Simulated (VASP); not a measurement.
# Hf4Si3O16 (a cell with a defect) in VASP: a series of runs, part 2 of 2

VASP 6.6.1. The steps go on from the part before.

### Step 3. Single point, PBE

INCAR

```
PREC     = Accurate       # precision mode
ENCUT    = 520            # plane-wave cutoff, eV
EDIFF    = 1E-6           # SCF threshold, eV
ISMEAR   = -1             # smearing method
SIGMA    = 0.01           # smearing width, eV
LREAL    = F              # projectors in reciprocal space
LASPH    = T              # aspherical terms in the spheres
NELM     = 120            # most SCF steps
ALGO     = Normal         # electronic algorithm
ISIF     = 2              # what is computed and relaxed
LWAVE    = F              # write WAVECAR
LCHARG   = F              # write CHGCAR
GGA      = PE             # functional
NELECT   = 152.0        
NBANDS   = 91             # bands
GGA_COMPAT= F
```

KPOINTS

```
Automatic mesh
0
Gamma
  1 1 1
  0.25 0.25 0.25
```

POSCAR

```
Hf4Si3O16
1.0
    6.6465279200      0.0000000000      0.0000000000
    0.0000000000      6.6465279200      0.0000000000
    0.0000000000      0.0000000000      6.0147349600
Hf Si O
4 3 16
Direct
   -0.0003332535      0.0008101524      0.0527726925
    0.4993327184      0.5004500090      0.4597093054
   -0.0005767591      0.5007287757      0.2562460470
    0.5000970278      0.0000377781      0.7562371076
   -0.5005934964      0.5001734543      0.9721165245
    0.4996610439      0.0004841069      0.2562387441
   -0.0000339304      0.0007522940      0.5403670606
    0.0021237862      0.8212379345      0.3627798789
    0.4993039306      0.3075274865      0.8104831203
    0.2080955393      0.4993219010      0.5290879422
    0.6795835027      0.0009528206      0.0803163160
    0.3199587556      0.0007021214      0.0801024150
    0.7918975032      0.5030342203      0.5280274054
   -0.0015777135      0.1802009774      0.3629917330
    0.4997687650      0.6939389098      0.8118429605
    0.3199685877      0.5016786722      0.1495221788
    0.8062512050      0.0003881155      0.7006871528
   -0.0028645847      0.7082321385      0.9844489622
    0.4994555499      0.1801546000      0.4324068109
    0.0008421191      0.2920537728      0.9834028598
    0.4991682668      0.8205342202      0.4321486184
    0.1926537945      0.0008560959      0.7019699422
    0.6789325645      0.4980058483      0.1496744642
```

Potentials or basis: VASP PAW PBE potentials, release 64 (Hf_pv, Si, O).

Command:

```console
> cat potpaw_PBE.64/Hf_pv/POTCAR potpaw_PBE.64/Si/POTCAR potpaw_PBE.64/O/POTCAR > POTCAR
> mpirun -np 1 vasp_std > vasp.out
```

OUTCAR:

```text
PREC = Accurate
   ENCUT = 520
   EDIFF = 1E-6
   ISMEAR = -1
   LREAL = F
   LASPH = T
   NELM = 120
   ISIF = 2
   GGA = PE
   NELECT = 152.0

 ion  position               nearest neighbor table
   1  1.000  0.001  0.053-  20 1.98  18 1.99  11 2.13  12 2.14   8 2.21  14 2.21  22 2.47  17 2.48
                             7 2.93   7 3.08   3 3.54   3 3.54   4 3.77   4 3.77
   2  0.499  0.500  0.460-  10 1.98  13 1.99  21 2.13  19 2.14  16 2.21  23 2.21   9 2.47  15 2.48
                             5 2.93   5 3.08   3 3.54   3 3.54   4 3.77   4 3.77
   3  0.999  0.501  0.256-  18 2.14  13 2.14  10 2.15  20 2.15  23 2.22   8 2.22  14 2.23  16 2.23
                             2 3.54   1 3.54   1 3.54   2 3.54
   4  0.500  0.000  0.756-  15 2.06  17 2.06  22 2.07   9 2.07  11 2.29  21 2.29  19 2.29  12 2.29
                             6 3.01   6 3.01   1 3.77   2 3.77   2 3.77   1 3.77
   5  0.499  0.500  0.972-  16 1.60  23 1.60   9 1.61  15 1.61   2 2.93   2 3.08
   6  0.500  0.000  0.256-  19 1.60  12 1.60  11 1.60  21 1.60   4 3.01   4 3.01
   7  1.000  0.001  0.540-  14 1.60   8 1.60  22 1.61  17 1.61   1 2.93   1 3.08
   8  0.002  0.821  0.363-   7 1.60   1 2.21   3 2.22
   9  0.499  0.308  0.810-   5 1.61   4 2.07   2 2.47
  10  0.208  0.499  0.529-   2 1.98   3 2.15
  11  0.680  0.001  0.080-   6 1.60   1 2.13   4 2.29
[... 232 lines left out ...]
      6     -26.5949      2.00000
[... 353 lines left out ...]
     87       9.5845      0.00000
     88       9.8305      0.00000
 [bands above 88 left out]

------------------------ aborting loop because EDIFF is reached ----------------------------------------

  FORCE on cell =-STRESS in cart. coord.  units (eV):
  Direction    XX          YY          ZZ          XY          YZ          ZX
  --------------------------------------------------------------------------------------
  -------------------------------------------------------------------------------------
  Total       43.9624057     43.9579232     51.0255830     -0.0261503      0.0394593      0.0334495
  in kB      265.0854374    265.0584090    307.6751322     -0.1576814      0.2379322      0.2016945
  external PRESSURE =     279.2729929 kB  Pullay stress =       0.0000000 kB

 VOLUME and BASIS-vectors are now :
 -----------------------------------------------------------------------------
  energy-cutoff  :      520.00
  volume of cell :      265.71
      direct lattice vectors                 reciprocal lattice vectors
     6.646527920  0.000000000  0.000000000     0.150454495  0.000000000  0.000000000
     0.000000000  6.646527920  0.000000000     0.000000000  0.150454495  0.000000000
     0.000000000  0.000000000  6.014734960     0.000000000  0.000000000  0.166258365

 POSITION                                       TOTAL-FORCE (eV/Angst)
 -----------------------------------------------------------------------------------
      6.64431      0.00538      0.31741         0.033817     -0.049644      0.029789
      3.31883      3.32625      2.76503         0.050102     -0.032726     -0.030350
      6.64269      3.32811      1.54125        -0.010379      0.010234     -0.000533
      3.32391      0.00025      4.54857        -0.062515      0.064234      0.000107
      3.31932      3.32442      5.84702         0.035387      0.004517     -0.043350
      3.32101      0.00322      1.54121        -0.013179      0.008111      0.001004
[... 15 lines left out ...]
      1.28048      0.00569      4.22216         0.183266     -0.011258      0.079315
      4.51254      3.31001      0.90025         0.079970      0.000345      0.131546
 -----------------------------------------------------------------------------------
    total drift:                               -0.000653      0.000927     -0.000388

  FREE ENERGIE OF THE ION-ELECTRON SYSTEM (eV)
  ---------------------------------------------------
  free  energy   TOTEN  =      -184.5755289089 eV

  energy  without entropy=     -184.5755289089  energy(sigma->0) =     -184.57552891
```

stdout:

```text
POSCAR found type information on POSCAR HfSiO
 POSCAR found :  3 types and      23 ions
 scaLAPACK will be used
 -----------------------------------------------------------------------------
|                                                                             |
|                                                                             |
|     You have a (more or less) 'large supercell' and for larger cells it     |
|     might be more efficient to use real-space projection operators.         |
|     Therefore, try LREAL= Auto in the INCAR file.                           |
|     Mind: For very accurate calculation, you might also keep the            |
|     reciprocal projection scheme (i.e. LREAL=.FALSE.).                      |
|                                                                             |
 -----------------------------------------------------------------------------

 LDA part: xc-table for (Slater+PW92), standard interpolation
 POSCAR, INCAR and KPOINTS ok, starting setup
 FFT: planning ... GRIDC
 FFT: planning ... GRID_SOFT
 FFT: planning ... GRID
 WAVECAR not read
 entering main loop
 the old and the new charge density differ
 old charge density:   148.00000 new  151.99999
    0.115E+02
```

Wall time 4.9 min (1 thread of Intel Xeon 8481C, shared host); peak memory 0.37 GiB.

Results:

* Free energy: -184.5755 eV
* Largest force: 0.221 eV/Å

Forces on the atoms (eV/Å):
```
Hf   0.034 -0.050  0.030
Hf   0.050 -0.033 -0.030
Hf  -0.010  0.010 -0.001
Hf  -0.063  0.064  0.000
Si   0.035  0.005 -0.043
Si  -0.013  0.008  0.001
Si   0.000 -0.037  0.044
O   -0.001 -0.080 -0.129
O    0.011 -0.188 -0.081
O    0.037  0.022 -0.140
O    0.129 -0.007 -0.113
O   -0.130 -0.012 -0.110
O   -0.098 -0.028 -0.108
O    0.000  0.131 -0.178
O    0.008  0.145 -0.085
O   -0.131  0.000  0.175
O   -0.149 -0.009  0.086
O    0.028  0.100  0.108
O    0.013  0.132  0.109
O   -0.022 -0.038  0.141
O    0.008 -0.127  0.113
O    0.183 -0.011  0.079
O    0.080  0.000  0.132
```

Caveat: the cell carries a net charge on a neutralising background, which shifts energy and pressure; the cell is charged against a uniform background, so pressure and absolute levels hang on convention.
